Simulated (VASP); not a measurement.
Here is a VASP 6.6.1 calculation.

POSCAR

```
EuBi
1.0
    0.0000000000      3.7006401712      3.7006401712
    3.7006401712      0.0000000000      3.7006401712
    3.7006401712      3.7006401712      0.0000000000
Eu Bi
1 1
Direct
    0.0000000000      0.0000000000      0.0000000000
    0.2500000000      0.2500000000      0.2500000000
```

The input INCAR.step1:

```
PREC = Accurate ; ENCUT = 800
ISMEAR = 0 ; SIGMA = 0.05
LREAL = False ; LASPH = True
NELM = 300 ; NBANDS = 23
GGA = PE ; ALGO = All
EDIFF = 1E-5 ; LWAVE = True
LCHARG = False ; GGA_COMPAT = False
LMAXMIX = 6 ; ISEARCH = 1
KPAR = 4
```

Contents of INCAR.step2:

```
PREC = Accurate ; ENCUT = 800
EDIFF = 1E-6 ; ISMEAR = 0
SIGMA = 0.05 ; LREAL = False
LASPH = True ; NELM = 300
ALGO = All ; ISIF = 2
LWAVE = False ; LCHARG = False
METAGGA = R2SCAN ; LMIXTAU = True
NBANDS = 23 ; ISTART = 1
GGA_COMPAT = False ; LMAXMIX = 6
ISEARCH = 1 ; KPAR = 4
```

The input KPOINTS:

```
Automatic mesh
0
Gamma
  8 8 8
```

Potentials or basis: VASP PAW PBE potentials, release 64 (Eu, Bi_d).

Run with:

```console
$ cat potpaw_PBE.64/Eu/POTCAR potpaw_PBE.64/Bi_d/POTCAR > POTCAR
$ cp INCAR.step1 INCAR
$ mpirun -np 4 vasp_std > vasp.out
$ cp INCAR.step2 INCAR
$ mpirun -np 4 vasp_std > vasp.out
```

Estimate the pressure.

-1.7 GPa.

Predict the band gap on the k mesh.

zero (bands 16 and 17 overlap by 0.03 eV).

Caveat: the PAW data sets were made with another functional, which shifts forces and pressure a little; spin-orbit coupling is left out, which moves the levels of the heavy elements; semilocal functionals describe open f shells poorly, which spoils levels, moments and volumes. Spin polarisation is off, so any magnetic state and its effect on volume and gap are missing.

Timing: the r2SCAN single point behind this (2 atoms in its input) took 11 min of wall time on 4 MPI ranks of AMD EPYC 7R43 (Zen 3). The host was shared with other jobs, which can slow a run.
